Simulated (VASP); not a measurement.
# Si16Ge (a cell with a defect) in VASP: notebook

Runs on Si16Ge (a cell with a defect). Level: PBEsol. Tasks: single point.

Program: VASP 6.6.1. These are calculated values, not measurements. Logs are shortened: lines on timing, memory, paths and dates and some standing lists are left out, and cuts for length are marked.

## (1) The cell of the first run

The cell holds a defect, 17 atoms: a = 7.679 Å, b = 7.679 Å, c = 7.679 Å, α = 60.00°, β = 60.00°, γ = 60.00°.

## (2) Single point, PBEsol

Input file INCAR:

```
  PREC = Accurate
  ENCUT = 520
  EDIFF = 1E-6
  ISMEAR = 0
  SIGMA = 0.05
  LREAL = Auto
  LASPH = True
  NELM = 100
  ALGO = Normal
  ISIF = 2
  LWAVE = False
  LCHARG = False
  GGA = PS
  NBANDS = 53
```

Input file KPOINTS:

```
Automatic mesh
0
Gamma
  2 2 2
```

Input file POSCAR:

```
Si16Ge
1.0
    0.0000000000      5.4300000000      5.4300000000
    5.4300000000      0.0000000000      5.4300000000
    5.4300000000      5.4300000000      0.0000000000
Si Ge
16 1
Direct
    0.0488532228     -0.0156931860     -0.0167410681
    0.1380701657      0.1262508287      0.1250854512
   -0.0078634438      0.0157501842      0.4959927256
    0.1382417127      0.1261724678      0.6102860958
   -0.0082563536      0.4970823204      0.0147511971
    0.1378840700      0.6113385820      0.1252356354
   -0.0079934622      0.4969479742      0.4961266114
    0.0698832413      0.6439694291      0.6429780847
    0.5093970534      0.0089184162      0.0084697974
    0.6745948435      0.1088173112      0.1081318600
    0.5094873849      0.0089562615      0.4729221915
    0.6135916206      0.1571406077      0.6147627072
    0.5092648250      0.4736331492      0.0085432781
    0.6133437385      0.6152965930      0.1562897790
    0.4408906077      0.5202036832      0.5193340700
    0.6136131676      0.6148347145      0.6149367403
    0.6648444751      0.7790739411      0.7776789134
```

Potentials or basis: VASP PAW PBE potentials, release 64 (Si, Ge_d).

Run with:

```sh
$ cat potpaw_PBE.64/Si/POTCAR potpaw_PBE.64/Ge_d/POTCAR > POTCAR
$ mpirun -np 1 vasp_std > vasp.out
```

OUTCAR:

```text
PREC = Accurate
   ENCUT = 520
   EDIFF = 1E-6
   ISMEAR = 0
   LREAL = Auto
   LASPH = True
   NELM = 100
   ISIF = 2
   GGA = PS

 ion  position               nearest neighbor table
   1  0.049  0.984  0.983-  10 2.35   4 2.35   6 2.35   2 2.35
   2  0.138  0.126  0.125-   9 2.33   5 2.33   3 2.33   1 2.35
   3  0.992  0.016  0.496-   4 2.33   2 2.33   8 2.35  12 2.38
   4  0.138  0.126  0.610-  11 2.33   7 2.33   3 2.33   1 2.35
   5  0.992  0.497  0.015-   2 2.33   6 2.33   8 2.35  14 2.37
   6  0.138  0.611  0.125-   7 2.33   5 2.33  13 2.33   1 2.35
   7  0.992  0.497  0.496-   4 2.33   6 2.33   8 2.35  16 2.37
   8  0.070  0.644  0.643-  15 2.33   5 2.35   7 2.35   3 2.35  17 2.54
   9  0.509  0.009  0.008-  10 2.31   2 2.33  14 2.47  12 2.48  17 2.57
  10  0.675  0.109  0.108-   9 2.31  11 2.31  13 2.31   1 2.35
  11  0.509  0.009  0.473-  10 2.31   4 2.33  16 2.48  12 2.48  17 2.56
  12  0.614  0.157  0.615-  15 2.30   3 2.38  17 2.42   9 2.48  11 2.48
  13  0.509  0.474  0.009-  10 2.31   6 2.33  14 2.47  16 2.47  17 2.57
  14  0.613  0.615  0.156-  15 2.30   5 2.37  17 2.43  13 2.47   9 2.47
  15  0.441  0.520  0.519-  16 2.30  14 2.30  12 2.30   8 2.33
  16  0.614  0.615  0.615-  15 2.30   7 2.37  17 2.42  13 2.47  11 2.48
  17  0.665  0.779  0.778-  12 2.42  16 2.42  14 2.43   8 2.54  11 2.56   9 2.57  13 2.57

  LATTYP: Found a face centered cubic cell.
 ALAT       =    10.8600000000

  Lattice vectors:

 A1 = (   0.0000000000,   5.4300000000,   5.4300000000)
 A2 = (   5.4300000000,   0.0000000000,   5.4300000000)
 A3 = (   5.4300000000,   5.4300000000,   0.0000000000)

Analysis of symmetry for initial positions (statically):
=====================================================================
 Subroutine PRICEL returns:
 Original cell was already a primitive cell.

 Routine SETGRP: Setting up the symmetry group for a
 face centered cubic supercell.

 Subroutine GETGRP returns: Found  1 space group operations
 (whereof  1 operations were pure point group operations)
 out of a pool of 48 trial point group operations.

The static configuration has the point symmetry C_1 .

Analysis of symmetry for dynamics (positions and initial velocities):
=====================================================================
 Subroutine PRICEL returns:
 Original cell was already a primitive cell.

 Routine SETGRP: Setting up the symmetry group for a
 face centered cubic supercell.

 Subroutine GETGRP returns: Found  1 space group operations
 (whereof  1 operations were pure point group operations)
 out of a pool of 48 trial point group operations.

The dynamic configuration has the point symmetry C_1 .

 Subroutine INISYM returns: Found  1 space group operations
 (whereof  1 operations are pure point group operations),
 and found     1 'primitive' translations

----------------------------------------------------------------------------------------

                                     Primitive cell

  volume of cell :     320.2060

  direct lattice vectors                    reciprocal lattice vectors
     0.000000000  5.430000000  5.430000000    -0.092081031  0.092081031  0.092081031
     5.430000000  0.000000000  5.430000000     0.092081031 -0.092081031  0.092081031
     5.430000000  5.430000000  0.000000000     0.092081031  0.092081031 -0.092081031

  length of vectors
     7.679179644  7.679179644  7.679179644     0.159489025  0.159489025  0.159489025

  position of ions in fractional coordinates (direct lattice)
     0.048853223  0.984306814  0.983258932
     0.138070166  0.126250829  0.125085451
     0.992136556  0.015750184  0.495992726
     0.138241713  0.126172468  0.610286096
     0.991743646  0.497082320  0.014751197
     0.137884070  0.611338582  0.125235635
[... 9 lines left out ...]
     0.613613168  0.614834714  0.614936740
     0.664844475  0.779073941  0.777678913

  ion indices of the primitive-cell ions
   primitive index   ion index
                 1           1
                 2           2
                 3           3
                 4           4
                 5           5
                 6           6
[... 9 lines left out ...]
                16          16
                17          17

----------------------------------------------------------------------------------------

 KPOINTS: Automatic mesh

Automatic generation of k-mesh.
 Grid dimensions read from file:
 generate k-points for:    2    2    2

 Generating k-lattice:

  Cartesian coordinates                     Fractional coordinates (reciprocal lattice)
    -0.046040516  0.046040516  0.046040516     0.500000000  0.000000000  0.000000000
     0.046040516 -0.046040516  0.046040516     0.000000000  0.500000000  0.000000000
     0.046040516  0.046040516 -0.046040516     0.000000000  0.000000000  0.500000000

  Length of vectors
     0.079744512  0.079744512  0.079744512

  Shift w.r.t. Gamma in fractional coordinates (k-lattice)
     0.000000000  0.000000000  0.000000000

 Subroutine IBZKPT returns following result:
 ===========================================

 Found      8 irreducible k-points:

 Following reciprocal coordinates:
            Coordinates               Weight
  0.000000  0.000000  0.000000      1.000000
  0.500000  0.000000  0.000000      1.000000
  0.000000  0.500000  0.000000      1.000000
  0.000000  0.000000  0.500000      1.000000
  0.500000  0.500000  0.500000      1.000000
  0.500000  0.500000  0.000000      1.000000
  0.000000  0.500000  0.500000      1.000000
  0.500000  0.000000  0.500000      1.000000
   k-points           NKPTS =      8   k-points in BZ     NKDIM =      8   number of bands    NBANDS=     53
   number of dos      NEDOS =    301   number of ions     NIONS =     17
   total plane-waves  NPLWV = 216000
   dimension x,y,z NGX =    60 NGY =   60 NGZ =   60
   dimension x,y,z NGXF=   120 NGYF=  120 NGZF=  120
   ions per type =              16   1
   NGX,Y,Z   is equivalent  to a cutoff of  12.99, 12.99, 12.99 a.u.
   NGXF,Y,Z  is equivalent  to a cutoff of  25.98, 25.98, 25.98 a.u.
 SYSTEM =  unknown system
   PREC   = accura    normal or accurate (medium, high low for compatibility)
   ISTART =      0    job   : 0-new  1-cont  2-samecut
   ICHARG =      2    charge: 1-file 2-atom 10-const
   ISPIN  =      1    spin polarized calculation?
   LNONCOLLINEAR =      F non collinear calculations
   LSORBIT =      F    spin-orbit coupling
   LASPH  =      T    aspherical Exc in radial PAW
   ENCUT  =  520.0 eV  38.22 Ry    6.18 a.u.  14.28 14.28 14.28*2*pi/ulx,y,z
   NELM   =    100;   NELMIN=  2; NELMDL= -5     # of ELM steps
   EDIFF  = 0.1E-05   stopping-criterion for ELM
   LREAL  =      T    real-space projection
   EDIFFG = 0.1E-04   stopping-criterion for IOM
   NSW    =      0    number of steps for IOM
   IBRION =     -1    ionic relax: 0-MD 1-quasi-New 2-CG
   NFREE  =      0    steps in history (QN), initial steepest desc. (CG)
   ISIF   =      2    stress and relaxation
   ISYM   =      2    0-nonsym 1-usesym 2-fastsym
   POTIM  = 0.5000    time-step for ionic-motion
   TEBEG  =    0.0;   TEEND  =   0.0 temperature during run
   PSTRESS=    0.0 pullay stress
   NELECT =      78.0000    total number of electrons
   NUPDOWN=      -1.0000    fix difference up-down
   EMIN   =  10.00;   EMAX   =-10.00  energy-range for DOS
   EFERMI =   0.00;   METHOD = LEGACY
   ISMEAR =     0;   SIGMA  =   0.05  broadening in eV -4-tet -1-fermi 0-gaus
   EFERMI_NEDOS =   21; number of points for ismear=-14 and -15
   IALGO  =     38    algorithm
   IMIX   =      4    mixing-type and parameters
     AMIX     =   0.40;   BMIX     =  1.00
     AMIX_MAG =   1.60;   BMIX_MAG =  1.00
  volume/ion in A,a.u.               =      18.84       127.11
  Fermi-wavevector in a.u.,A,eV,Ry     =   1.022421  1.932096 14.222785  1.045345
  Thomas-Fermi vector in A             =   2.156100
   LORBIT       =      0    0 simple, 1 ext, 2 COOP (PROOUT), +10 PAW based schemes
   GGA     = PS    functional components
   LHFCALC =     F    Hartree Fock is set to
   AEXX    =    0.0000 exact exchange contribution
   IVDW    =     0    specifies the selected vdW correction
   LEPSILON=     F    determine dielectric tensor
   LRPA    =     F    only Hartree local field effects (RPA)
 non-spin polarized calculation
 Gauss-broadening in eV      SIGMA  =   0.05
  energy-cutoff  :      520.00
  volume of cell :      320.21
 maximum number of plane-waves:      8646
 NGX is ok and might be reduce to    60

 number of electron      78.0000001 magnetization

 Free energy of the ion-electron system (eV)
  ---------------------------------------------------
  ext. energy  EPLUGINS =         0.00000000
  ---------------------------------------------------
  free energy    TOTEN  =       -92.50531146 eV

  energy without entropy =      -92.49528002  energy(sigma->0) =      -92.50029574

 E-fermi :   6.7729     XC(G=0):  -9.8993

 val. band max:        6.6579020071   @ k =   0.0000   0.0000   0.5000
 cond. band min:       6.7878645966   @ k =   0.5000   0.5000   0.0000
 fundamental gap:      0.1299625895
 Fermi energy:         6.7729070001

 k-point     1 :       0.0000    0.0000    0.0000
  band No.  band energies     occupation
      1     -18.1960      2.00000
      2     -18.1958      2.00000
      3     -18.1871      2.00000
      4     -18.1680      2.00000
      5     -18.1674      2.00000
      6      -6.5233      2.00000
[... 43 lines left out ...]
     50       8.2108      0.00000
     51       8.7806      0.00000

 k-point     2 :       0.5000    0.0000    0.0000
  band No.  band energies     occupation
      1     -18.1960      2.00000
      2     -18.1958      2.00000
      3     -18.1871      2.00000
      4     -18.1680      2.00000
      5     -18.1675      2.00000
      6      -6.1980      2.00000
[... 316 lines left out ...]
 k-point     8 :       0.5000    0.0000    0.5000
  band No.  band energies     occupation
      1     -18.1960      2.00000
      2     -18.1958      2.00000
      3     -18.1871      2.00000
      4     -18.1680      2.00000
      5     -18.1675      2.00000
      6      -6.0556      2.00000
[... 43 lines left out ...]
     50      10.2131      0.00000
     51      10.3761      0.00000
 [bands above 51 left out]

------------------------ aborting loop because EDIFF is reached ----------------------------------------

  FORCE on cell =-STRESS in cart. coord.  units (eV):
  Direction    XX          YY          ZZ          XY          YZ          ZX
  --------------------------------------------------------------------------------------
  -------------------------------------------------------------------------------------
  Total        7.8452240      7.8865892      7.8236371      1.4835419     -1.4750269      1.4917274
  in kB       39.2542284     39.4612026     39.1462169      7.4230250     -7.3804192      7.4639817
  external PRESSURE =      39.2872159 kB  Pullay stress =       0.0000000 kB

 VOLUME and BASIS-vectors are now :
 -----------------------------------------------------------------------------
  energy-cutoff  :      520.00
  volume of cell :      320.21
      direct lattice vectors                 reciprocal lattice vectors
     0.000000000  5.430000000  5.430000000    -0.092081031  0.092081031  0.092081031
     5.430000000  0.000000000  5.430000000     0.092081031 -0.092081031  0.092081031
     5.430000000  5.430000000  0.000000000     0.092081031  0.092081031 -0.092081031

 POSITION                                       TOTAL-FORCE (eV/Angst)
 -----------------------------------------------------------------------------------
     10.68388      5.60437      5.61006         0.069882     -0.068199     -0.070103
      1.36476      1.42893      1.43526         0.028527     -0.025176     -0.030035
      2.77876      8.08054      5.47283        -0.001717      0.000381     -0.039934
      3.99897      4.06451      1.43577         0.026149     -0.027323     -0.030804
      2.77926      5.46527      8.08432        -0.003828     -0.032695      0.003874
      3.99960      1.42874      4.06828         0.024316     -0.024740     -0.025147
[... 9 lines left out ...]
      6.67766      6.67103      6.67047         0.090959     -0.007145     -0.004066
      8.45317      7.83290      7.84048        -0.268492      0.274219      0.264435
 -----------------------------------------------------------------------------------
    total drift:                               -0.001027      0.002084     -0.001693

  FREE ENERGIE OF THE ION-ELECTRON SYSTEM (eV)
  ---------------------------------------------------
  free  energy   TOTEN  =       -92.5053114590 eV

  energy  without entropy=      -92.4952800225  energy(sigma->0) =      -92.50029574
```

It took 3.4 min on 1 thread of Intel Xeon (Emerald Rapids), shared host; peak memory 0.5 GiB.

What came out:

| Item | Value |
| --- | --- |
| Free energy | -92.5053 eV |
| Pressure | 3.9 GPa |
| Largest force | 0.466 eV/Å |
| Band gap on the k mesh | zero (bands 39 and 40 overlap by 0.17 eV) |

Forces in eV/Å, atoms in the order of the input:
```
Si   0.070 -0.068 -0.070
Si   0.029 -0.025 -0.030
Si  -0.002  0.000 -0.040
Si   0.026 -0.027 -0.031
Si  -0.004 -0.033  0.004
Si   0.024 -0.025 -0.025
Si   0.033  0.004  0.004
Si  -0.084  0.083  0.088
Si   0.013 -0.028 -0.028
Si   0.060 -0.059 -0.054
Si   0.028 -0.010 -0.026
Si   0.004 -0.007 -0.081
Si   0.027 -0.029 -0.011
Si   0.005 -0.092 -0.005
Si  -0.051  0.048  0.046
Si   0.091 -0.007 -0.004
Ge  -0.268  0.274  0.264
```

Levels at points of the mesh, in eV from the Fermi level:
| k point | band 35 | band 36 | band 37 | band 38 | band 39 | band 40 | band 41 | band 42 | band 43 | band 44 |
| --- | --- | --- | --- | --- | --- | --- | --- | --- | --- | --- |
| (0.00, 0.00, 0.00) | -1.49 | -0.91 | -0.61 | -0.61 | -0.51 | -0.15 | -0.15 | 0.08 | 0.09 | 0.60 |
| (0.50, 0.00, 0.00) | -1.34 | -1.34 | -1.31 | -1.31 | -0.36 | 0.36 | 0.37 | 1.11 | 1.11 | 1.12 |
| (0.00, 0.50, 0.00) | -1.43 | -1.43 | -1.40 | -1.11 | -0.12 | 0.13 | 0.74 | 0.77 | 0.87 | 1.23 |
| (0.00, 0.00, 0.50) | -1.43 | -1.42 | -1.40 | -1.11 | -0.12 | 0.13 | 0.74 | 0.78 | 0.87 | 1.23 |
| (0.50, 0.50, 0.50) | -1.43 | -1.43 | -1.40 | -1.11 | -0.12 | 0.13 | 0.74 | 0.77 | 0.87 | 1.23 |
| (0.50, 0.50, 0.00) | -2.04 | -1.88 | -1.75 | -1.06 | 0.01 | 0.48 | 1.15 | 1.25 | 1.41 | 1.85 |
| (0.00, 0.50, 0.50) | -2.04 | -1.88 | -1.75 | -1.06 | 0.02 | 0.48 | 1.15 | 1.25 | 1.41 | 1.85 |
| (0.50, 0.00, 0.50) | -2.04 | -1.88 | -1.75 | -1.06 | 0.02 | 0.48 | 1.15 | 1.25 | 1.41 | 1.85 |

Caveat: the k points lie up to 0.50 Å⁻¹ apart; the PAW data sets were made with another functional, which shifts forces and pressure a little.

## (3) Single point, PBEsol

Input file INCAR:

```
PREC     = Accurate       # precision mode
ENCUT    = 520            # plane-wave cutoff, eV
EDIFF    = 1E-6           # SCF threshold, eV
ISMEAR   = 0              # smearing method
SIGMA    = 0.05           # smearing width, eV
LREAL    = Auto         
LASPH    = True           # aspherical terms in the spheres
NELM     = 80             # most SCF steps
ALGO     = Normal         # electronic algorithm
ISIF     = 2              # what is computed and relaxed
LWAVE    = False          # write WAVECAR
LCHARG   = False          # write CHGCAR
GGA      = PS             # functional
NBANDS   = 53             # bands
```

KPOINTS is that of step 2.

Input file POSCAR:

```
Si16Ge
1.0
    0.0000000000      5.4300000000      5.4300000000
    5.4300000000      0.0000000000      5.4300000000
    5.4300000000      5.4300000000      0.0000000000
Si Ge
16 1
Direct
    0.0266772560     -0.0083168508     -0.0092450276
    0.1312246777      0.1258274401      0.1250162063
   -0.0030987109      0.0101169429      0.4964911602
    0.1313444751      0.1257645488      0.6178295580
   -0.0032709024      0.4972764273      0.0094598527
    0.1311801105      0.6187432781      0.1249860037
   -0.0030910681      0.4971400552      0.4963988029
    0.1043036832      0.6322370166      0.6316738490
    0.5024494475      0.0070004604      0.0062157459
    0.6542448435      0.1156827808      0.1149649171
    0.5025382136      0.0069194291      0.4842242173
    0.6160481584      0.1473010129      0.6183792818
    0.5024948435      0.4850602210      0.0061543278
    0.6160541436      0.6193254144      0.1462880295
    0.4683281768      0.5110836096      0.5101204420
    0.6162478821      0.6189655617      0.6181160221
    0.7127286372      0.7630291897      0.7618470534
```

Potentials or basis: VASP PAW PBE potentials, release 64 (Si, Ge_d).

Run with:

```sh
$ cat potpaw_PBE.64/Si/POTCAR potpaw_PBE.64/Ge_d/POTCAR > POTCAR
$ mpirun -np 1 vasp_std > vasp.out
```

Wall time 5 min (1 thread of Intel Xeon (Emerald Rapids), shared host); peak memory 0.49 GiB.

Results (log left out):

```
Free energy            : -92.7126 eV
Pressure               : 4.5 GPa
Largest force          : 0.178 eV/Å
Band gap on the k mesh : zero (bands 39 and 40 overlap by 0.26 eV)
```

Forces on the atoms (eV/Å):
```
Si   0.057 -0.054 -0.060
Si   0.004 -0.032 -0.032
Si  -0.012  0.009 -0.010
Si   0.031 -0.004 -0.034
Si  -0.009 -0.006  0.011
Si   0.029 -0.030 -0.001
Si   0.006  0.008  0.013
Si  -0.068  0.068  0.071
Si  -0.013 -0.042 -0.036
Si   0.051 -0.052 -0.046
Si   0.039  0.015 -0.036
Si  -0.017  0.016 -0.029
Si   0.038 -0.040  0.014
Si  -0.015 -0.031  0.011
Si  -0.055  0.053  0.054
Si   0.033  0.015  0.011
Ge  -0.102  0.107  0.099
```

Stress tensor (GPa, compression positive):
```
 4.52  0.08  0.09
 0.08  4.52 -0.09
 0.09 -0.09  4.51
```

Levels at points of the mesh, in eV from the Fermi level:
```csv
k point,band 35,band 36,band 37,band 38,band 39,band 40,band 41,band 42,band 43,band 44
"(0.00, 0.00, 0.00)",-1.60,-0.82,-0.67,-0.67,-0.32,-0.20,-0.19,0.00,0.01,0.45
"(0.50, 0.00, 0.00)",-1.41,-1.40,-1.36,-1.36,-0.33,0.43,0.43,1.00,1.00,1.18
"(0.00, 0.50, 0.00)",-1.43,-1.41,-1.40,-1.33,-0.26,0.41,0.65,0.80,0.85,1.26
"(0.00, 0.00, 0.50)",-1.43,-1.41,-1.40,-1.33,-0.26,0.41,0.65,0.80,0.85,1.26
"(0.50, 0.50, 0.50)",-1.43,-1.41,-1.40,-1.33,-0.26,0.41,0.65,0.80,0.85,1.26
"(0.50, 0.50, 0.00)",-2.02,-1.94,-1.80,-1.22,0.06,0.71,1.05,1.14,1.17,1.91
"(0.00, 0.50, 0.50)",-2.02,-1.94,-1.80,-1.21,0.06,0.71,1.05,1.14,1.18,1.91
"(0.50, 0.00, 0.50)",-2.02,-1.94,-1.80,-1.22,0.06,0.71,1.05,1.14,1.18,1.91
```

Caveat: the k points lie up to 0.50 Å⁻¹ apart; the PAW data sets were made with another functional, which shifts forces and pressure a little.

The gap in the log of VASP goes by the Fermi energy; the results here count the filled bands.